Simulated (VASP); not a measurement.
PtSe2: single point with PBEsol+D3(BJ)

Crystal: PtSe2.

```
Pt Se
1.0
     3.72400    0.00000    0.00000
    -1.86200    3.22508    0.00000
     0.00000    0.00000    5.06200
Pt Se
1 2
Direct
  0.00000 0.00000 0.00000
  0.33333 0.66667 0.25000
  0.66667 0.33333 0.75000
```

```yaml
Program: VASP 6.6.1
Task: single point
Functional: PBEsol
Dispersion: D3(BJ)
Potentials_or_basis: VASP PAW PBE potentials, release 64 (Pt, Se)
Cutoff: 500 eV
k_mesh: 12 × 12 × 8
Occupations: gaussian, width 0.1 eV
Spin: no spin polarisation
Dipole_correction: no
Further_INCAR_settings: ALGO = Normal; EDIFF = 1e-06; NBANDS = 18
```

```json
{
  "Pressure": "-1.2 GPa",
  "Largest force": "0.328 eV/Å",
  "Band gap on the k mesh": "zero (bands 11 and 12 overlap by 0.43 eV)",
  "Dispersion energy per atom": "-0.426 eV"
}
```

Forces in eV/Å, atoms in the order of the input:
```
Pt   0.000  0.000  0.000
Se   0.000  0.000  0.328
Se   0.000  0.000 -0.328
```

Stress tensor (GPa, compression positive):
```
-0.70  0.00  0.00
 0.00 -0.70  0.00
 0.00  0.00 -2.35
```

Levels at points of the mesh, in eV from the Fermi level:
```tsv
k point	band 8	band 9	band 10	band 11	band 12	band 13	band 14	band 15
(0.00, 0.00, 0.00)	-2.59	-1.07	-1.07	0.41	1.45	1.45	3.48	4.08
(0.50, 0.00, 0.00)	-3.57	-3.52	-3.44	-3.00	0.63	2.35	4.72	5.72
(0.00, 0.00, 0.50)	-3.00	-1.72	-1.51	-1.51	2.31	2.31	4.70	6.25
(0.50, 0.00, 0.50)	-3.53	-3.24	-2.87	-1.39	0.98	1.50	4.51	4.64
```

Run time: 98 s on 1 thread of Intel Xeon 8481C (shared host), peak memory 0.29 GiB.

Caveat: the PAW data sets were made with another functional, which shifts forces and pressure a little; spin-orbit coupling is left out, which moves the levels of the heavy elements.
